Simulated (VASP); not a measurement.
# Sb in VASP: single point with PBEsol

Aim: the single point of Sb with PBEsol.

Program: VASP 6.6.1. These are calculated values, not measurements. Logs are shortened: lines on timing, memory, paths and dates and some standing lists are left out, and cuts for length are marked.

### 1 The cell of the first run

The typed cell holds 4 atoms: a = 4.322 Å, b = 4.322 Å, c = 6.140 Å, α = 90.00°, β = 90.01°, γ = 90.00°.

This isn't the form of Sb at room conditions, which is rhombohedral.

### 2 Single point, PBEsol

File INCAR:

```
SYSTEM = Sb
PREC     = Accurate       ! precision mode
ENCUT    = 500            ! plane-wave cutoff, eV
EDIFF    = 1E-6           ! SCF threshold, eV
ISMEAR   = 0              ! smearing method
SIGMA    = 0.1            ! smearing width, eV
LREAL    = .FALSE.        ! projectors in reciprocal space
LASPH    = .TRUE.         ! aspherical terms in the spheres
NELM     = 120            ! most SCF steps
ALGO     = Normal         ! electronic algorithm
ISIF     = 2              ! what is computed and relaxed
LWAVE    = .FALSE.        ! write WAVECAR
LCHARG   = .FALSE.        ! write CHGCAR
GGA      = PS             ! functional
NBANDS   = 18             ! bands
GGA_COMPAT= .FALSE.
```

File KPOINTS:

```
regular mesh
0
G
  12 12 8
  0 0 0
```

File POSCAR:

```
Sb
1.0
    4.2988974838      0.0000000000      0.4439944319
    0.0000000000      4.3222929670      0.0000000000
   -0.6314480242      0.0000000000      6.1074442649
Sb
4
Direct
    0.7500007053      0.7500000000      0.2500135687
    0.2499911372      0.2500000000      0.2499824939
    0.7500088628      0.7500000000      0.7500175061
    0.2499992947      0.2500000000      0.7499864313
```

Potentials or basis: VASP PAW PBE potentials, release 64 (Sb).

On the command line:

```
> cat potpaw_PBE.64/Sb/POTCAR > POTCAR
> mpirun -np 1 vasp_std > vasp.out
```

OUTCAR:

```text
SYSTEM = Sb
   PREC = Accurate
   ENCUT = 500
   EDIFF = 1E-6
   ISMEAR = 0
   LREAL = .FALSE.
   LASPH = .TRUE.
   NELM = 120
   ISIF = 2
   GGA = PS

 ion  position               nearest neighbor table
   1  0.750  0.750  0.250-   2 3.06   2 3.06   2 3.06   2 3.06   3 3.07   3 3.07
   2  0.250  0.250  0.250-   1 3.06   1 3.06   1 3.06   1 3.06   4 3.07   4 3.07
   3  0.750  0.750  0.750-   4 3.06   4 3.06   4 3.06   4 3.06   1 3.07   1 3.07
   4  0.250  0.250  0.750-   3 3.06   3 3.06   3 3.06   3 3.06   2 3.07   2 3.07

  LATTYP: Found a simple monoclinic cell.
 ALAT       =     4.3217647590
 B/A-ratio  =     1.0001222205
 C/A-ratio  =     1.4207159598
 COS(beta)  =    -0.0001077448

  Lattice vectors:

 A1 = (   4.2988974838,   0.0000000000,   0.4439944319)
 A2 = (   0.0000000000,   4.3222929670,   0.0000000000)
 A3 = (  -0.6314480242,   0.0000000000,   6.1074442649)

Analysis of symmetry for initial positions (statically):
=====================================================================
 Subroutine PRICEL returns:
 Original cell was already a primitive cell.

 Routine SETGRP: Setting up the symmetry group for a
 simple monoclinic supercell.

 Subroutine GETGRP returns: Found  4 space group operations
 (whereof  2 operations were pure point group operations)
 out of a pool of  4 trial point group operations.

The static configuration has the point symmetry S_2 .
 The point group associated with its full space group is C_2h.

Analysis of symmetry for dynamics (positions and initial velocities):
=====================================================================
 Subroutine PRICEL returns:
 Original cell was already a primitive cell.

 Routine SETGRP: Setting up the symmetry group for a
 simple monoclinic supercell.

 Subroutine GETGRP returns: Found  4 space group operations
 (whereof  2 operations were pure point group operations)
 out of a pool of  4 trial point group operations.

The dynamic configuration has the point symmetry S_2 .
 The point group associated with its full space group is C_2h.

 Subroutine INISYM returns: Found  4 space group operations
 (whereof  2 operations are pure point group operations),
 and found     1 'primitive' translations

----------------------------------------------------------------------------------------

                                     Primitive cell

  volume of cell :     114.6948

  direct lattice vectors                    reciprocal lattice vectors
     4.298897484  0.000000000  0.443994432     0.230160084  0.000000000  0.023796227
     0.000000000  4.322292967  0.000000000     0.000000000  0.231358681  0.000000000
    -0.631448024  0.000000000  6.107444265    -0.016732006  0.000000000  0.162004689

  length of vectors
     4.321764759  4.322292967  6.140000167     0.231386959  0.231358681  0.162866446

  position of ions in fractional coordinates (direct lattice)
     0.750000705  0.750000000  0.250013569
     0.249991137  0.250000000  0.249982494
     0.750008863  0.750000000  0.750017506
     0.249999295  0.250000000  0.749986431

  ion indices of the primitive-cell ions
   primitive index   ion index
                 1           1
                 2           2
                 3           3
                 4           4

----------------------------------------------------------------------------------------

 KPOINTS: regular mesh

Automatic generation of k-mesh.
 Grid dimensions read from file:
 generate k-points for:   12   12    8

 Generating k-lattice:

  Cartesian coordinates                     Fractional coordinates (reciprocal lattice)
     0.019180007  0.000000000  0.001983019     0.083333333  0.000000000 -0.000000000
     0.000000000  0.019279890  0.000000000     0.000000000  0.083333333  0.000000000
    -0.002091501  0.000000000  0.020250586    -0.000000000  0.000000000  0.125000000

  Length of vectors
     0.019282247  0.019279890  0.020358306

  Shift w.r.t. Gamma in fractional coordinates (k-lattice)
     0.000000000  0.000000000  0.000000000

 Subroutine IBZKPT returns following result:
 ===========================================

 Found    350 irreducible k-points:

 Following reciprocal coordinates:
            Coordinates               Weight
  0.000000  0.000000  0.000000      1.000000
  0.083333  0.000000  0.000000      2.000000
  0.166667  0.000000  0.000000      2.000000
  0.250000  0.000000 -0.000000      2.000000
  0.333333  0.000000 -0.000000      2.000000
  0.416667  0.000000 -0.000000      2.000000
[... 16 lines left out ...]
  0.083333  0.250000  0.000000      4.000000
  0.166667  0.250000  0.000000      4.000000
 [... further k-points ...]
   k-points           NKPTS =    350   k-points in BZ     NKDIM =    350   number of bands    NBANDS=     18
   number of dos      NEDOS =    301   number of ions     NIONS =      4
   total plane-waves  NPLWV =  49152
   dimension x,y,z NGX =    32 NGY =   32 NGZ =   48
   dimension x,y,z NGXF=    64 NGYF=   64 NGZF=   96
   ions per type =               4
   NGX,Y,Z   is equivalent  to a cutoff of  12.31, 12.31, 13.00 a.u.
   NGXF,Y,Z  is equivalent  to a cutoff of  24.62, 24.62, 25.99 a.u.
 SYSTEM =  Sb
   PREC   = accura    normal or accurate (medium, high low for compatibility)
   ISTART =      0    job   : 0-new  1-cont  2-samecut
   ICHARG =      2    charge: 1-file 2-atom 10-const
   ISPIN  =      1    spin polarized calculation?
   LNONCOLLINEAR =      F non collinear calculations
   LSORBIT =      F    spin-orbit coupling
   LASPH  =      T    aspherical Exc in radial PAW
   ENCUT  =  500.0 eV  36.75 Ry    6.06 a.u.   7.88  7.88 11.19*2*pi/ulx,y,z
   NELM   =    120;   NELMIN=  2; NELMDL= -5     # of ELM steps
   EDIFF  = 0.1E-05   stopping-criterion for ELM
   LREAL  =      F    real-space projection
   EDIFFG = 0.1E-04   stopping-criterion for IOM
   NSW    =      0    number of steps for IOM
   IBRION =     -1    ionic relax: 0-MD 1-quasi-New 2-CG
   NFREE  =      0    steps in history (QN), initial steepest desc. (CG)
   ISIF   =      2    stress and relaxation
   ISYM   =      2    0-nonsym 1-usesym 2-fastsym
   POTIM  = 0.5000    time-step for ionic-motion
   TEBEG  =    0.0;   TEEND  =   0.0 temperature during run
   PSTRESS=    0.0 pullay stress
   NELECT =      20.0000    total number of electrons
   NUPDOWN=      -1.0000    fix difference up-down
   EMIN   =  10.00;   EMAX   =-10.00  energy-range for DOS
   EFERMI =   0.00;   METHOD = LEGACY
   ISMEAR =     0;   SIGMA  =   0.10  broadening in eV -4-tet -1-fermi 0-gaus
   EFERMI_NEDOS =   21; number of points for ismear=-14 and -15
   IALGO  =     38    algorithm
   IMIX   =      4    mixing-type and parameters
     AMIX     =   0.40;   BMIX     =  1.00
     AMIX_MAG =   1.60;   BMIX_MAG =  1.00
  volume/ion in A,a.u.               =      28.67       193.50
  Fermi-wavevector in a.u.,A,eV,Ry     =   0.914612  1.728366 11.381481  0.836515
  Thomas-Fermi vector in A             =   2.039259
   LORBIT       =      0    0 simple, 1 ext, 2 COOP (PROOUT), +10 PAW based schemes
   GGA     = PS    functional components
   LHFCALC =     F    Hartree Fock is set to
   AEXX    =    0.0000 exact exchange contribution
   IVDW    =     0    specifies the selected vdW correction
   LEPSILON=     F    determine dielectric tensor
   LRPA    =     F    only Hartree local field effects (RPA)
 non-spin polarized calculation
 Gauss-broadening in eV      SIGMA  =   0.10
  energy-cutoff  :      500.00
  volume of cell :      114.69
 maximum number of plane-waves:      2934
   NGX = 15   NGY = 15   NGZ = 23

 number of electron      19.9999996 magnetization

 Free energy of the ion-electron system (eV)
  ---------------------------------------------------
  ext. energy  EPLUGINS =         0.00000000
  ---------------------------------------------------
  free energy    TOTEN  =       -18.14139838 eV

  energy without entropy =      -18.13317802  energy(sigma->0) =      -18.13728820

 E-fermi :   7.5067     XC(G=0):  -9.9204

 val. band max:        7.5019000177   @ k =   0.1667   0.3333   0.0000
 cond. band min:       7.5415274536   @ k =   0.5000   0.3333   0.5000
 fundamental gap:      0.0396274360
 Fermi energy:         7.5067494766

 k-point     1 :       0.0000    0.0000    0.0000
  band No.  band energies     occupation
      1      -5.2188      2.00000
      2      -2.6873      2.00000
      3       0.1433      2.00000
      4       1.6276      2.00000
      5       3.1838      2.00000
      6       3.7834      2.00000
[... 10 lines left out ...]
     17      12.2651      0.00000
     18      13.0097      0.00000

 k-point     2 :       0.0833    0.0000    0.0000
  band No.  band energies     occupation
      1      -5.1659      2.00000
      2      -2.6338      2.00000
      3      -0.0762      2.00000
      4       1.6784      2.00000
      5       2.8737      2.00000
      6       3.8485      2.00000
[... 10 lines left out ...]
     17      12.4285      0.00000
     18      12.6185      0.00000

 k-point     3 :       0.1667    0.0000    0.0000
  band No.  band energies     occupation
      1      -5.0077      2.00000
      2      -2.4733      2.00000
      3      -0.6221      2.00000
      4       1.8297      2.00000
      5       2.1873      2.00000
      6       4.0432      2.00000
[... 10 lines left out ...]
     17      12.1781      0.00000
     18      12.4523      0.00000

 k-point     4 :       0.2500    0.0000   -0.0000
  band No.  band energies     occupation
      1      -4.7453      2.00000
      2      -2.2066      2.00000
      3      -1.3143      2.00000
      4       1.3939      2.00000
      5       2.0786      2.00000
      6       4.3657      2.00000
[... 10 lines left out ...]
     17      11.9394      0.00000
     18      12.6884      0.00000

 k-point     5 :       0.3333    0.0000   -0.0000
  band No.  band energies     occupation
      1      -4.3811      2.00000
      2      -2.0381      2.00000
      3      -1.8353      2.00000
      4       0.6051      2.00000
      5       2.4198      2.00000
      6       4.4479      2.00000
[... 10 lines left out ...]
     17      12.6465      0.00000
     18      13.0192      0.00000

 k-point     6 :       0.4167    0.0000   -0.0000
  band No.  band energies     occupation
      1      -3.9192      2.00000
      2      -2.7330      2.00000
      3      -1.3621      2.00000
      4      -0.1314      2.00000
      5       2.8444      2.00000
      6       3.8839      2.00000
[... 307 lines left out ...]
 k-point    21 :       0.5000    0.1667   -0.0000
  band No.  band energies     occupation
      1      -3.2165      2.00000
      2      -3.2163      2.00000
      3      -0.6242      2.00000
      4      -0.6239      2.00000
      5       3.4424      2.00000
      6       3.4425      2.00000
[... 10 lines left out ...]
     17      12.6287      0.00000
     18      12.6289      0.00000

 k-point    22 :       0.0000    0.2500    0.0000
  band No.  band energies     occupation
      1      -4.7454      2.00000
      2      -2.2067      2.00000
      3      -1.3148      2.00000
      4       1.3933      2.00000
      5       2.0786      2.00000
      6       4.3671      2.00000
[... 10 lines left out ...]
     17      11.9399      0.00000
     18      12.6899      0.00000

 k-point    23 :       0.0833    0.2500    0.0000
  band No.  band energies     occupation
      1      -4.6946      2.00000
      2      -2.1545      2.00000
      3      -1.3423      2.00000
      4       1.3739      2.00000
      5       2.1249      2.00000
      6       3.6201      2.00000
[... 10 lines left out ...]
     17      12.3288      0.00000
     18      13.3557      0.00000

 k-point    24 :       0.1667    0.2500    0.0000
  band No.  band energies     occupation
      1      -4.5432      2.00000
      2      -1.9985      2.00000
      3      -1.4471      2.00000
      4       1.2853      2.00000
      5       2.2622      2.00000
      6       2.9012      2.00000
[... 10 lines left out ...]
     17      13.3341      0.00000
     18      13.5245      0.00000

 [... further k-points ...]

------------------------ aborting loop because EDIFF is reached ----------------------------------------

  FORCE on cell =-STRESS in cart. coord.  units (eV):
  Direction    XX          YY          ZZ          XY          YZ          ZX
  --------------------------------------------------------------------------------------
  -------------------------------------------------------------------------------------
  Total        0.0967295      0.0949621      0.0866804      0.0000000      0.0000000      0.0022606
  in kB        1.3512195      1.3265299      1.2108422      0.0000000      0.0000000      0.0315791
  external PRESSURE =       1.2961972 kB  Pullay stress =       0.0000000 kB

 VOLUME and BASIS-vectors are now :
 -----------------------------------------------------------------------------
  energy-cutoff  :      500.00
  volume of cell :      114.69
      direct lattice vectors                 reciprocal lattice vectors
     4.298897484  0.000000000  0.443994432     0.230160084  0.000000000  0.023796227
     0.000000000  4.322292967  0.000000000     0.000000000  0.231358681  0.000000000
    -0.631448024  0.000000000  6.107444265    -0.016732006  0.000000000  0.162004689

 POSITION                                       TOTAL-FORCE (eV/Angst)
 -----------------------------------------------------------------------------------
      3.06631      3.24172      1.85994        -0.000072     -0.000000     -0.000047
      0.91684      1.08057      1.63775         0.000083     -0.000000      0.000139
      2.75061      3.24172      4.91369        -0.000083     -0.000000     -0.000139
      0.60114      1.08057      4.69150         0.000072      0.000000      0.000047
 -----------------------------------------------------------------------------------
    total drift:                               -0.000000     -0.000000      0.000000

  FREE ENERGIE OF THE ION-ELECTRON SYSTEM (eV)
  ---------------------------------------------------
  free  energy   TOTEN  =       -18.1413983775 eV

  energy  without entropy=      -18.1331780203  energy(sigma->0) =      -18.13728820
```

Wall time 8.8 min (1 thread of Oxide Virtual Turin-like, shared host); peak memory 0.56 GiB.

Results:

| Item | Value |
| --- | --- |
| Free energy | -18.1414 eV |
| Pressure | 0.1 GPa |
| Band gap on the k mesh | zero (bands 10 and 11 overlap by 0.83 eV) |

Caveat: the PAW data sets were made with another functional, which shifts forces and pressure a little; spin-orbit coupling is left out, which moves the levels of the heavy elements.

The gap in the log of VASP goes by the Fermi energy; the results here count the filled bands.